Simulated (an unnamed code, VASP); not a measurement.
**One calculation of Ba, two programs**

```
Ba
1.0
    -3.82309    3.82309    2.06788
     3.82309   -3.82309    2.06788
     3.82309    3.82309   -2.06788
Ba
2
Direct
  0.62500 0.87500 0.75000
  0.37500 0.12500 0.25000
```

Alike in both runs: task single point; functional PBE; k mesh 10 × 10 × 10; occupations fermi-dirac, width 0.08 eV; no spin polarisation.

```csv
,VASP,unnamed code
version,VASP 6.6.1,unnamed code
potentials or method,"VASP PAW PBE potentials, release 64 (Ba_sv), cutoff 520 eV","all-electron LAPW, scalar-relativistic"
```

|  | VASP | unnamed code | unnamed code less VASP |
| --- | --- | --- | --- |
| pressure (GPa) | 0.1 | 0.0 | -0.10 |

The unnamed code ran all-electron here, and VASP with PAW potentials.

Spin-orbit coupling is off throughout.

Cost of the runs:

|  | VASP | unnamed code |
| --- | --- | --- |
| wall time | not given | 36 s |
| run on | 1 core | 1 thread |
| processor | Intel Xeon Platinum 8375C (Ice Lake) | Arm Neoverse V1 |
| launch command | `mpirun -np 1 vasp_std > vasp.out` | `dft run input.yaml --threads 1 --pin off --max-ram 2048MiB --backend cpu --events-out ev --progress --plain --runs-dir out` |

Each run was timed once on a shared host, so it is rough. A time includes anything else that the run computed. The unnamed code was a development build. These times show the scale of the cost.
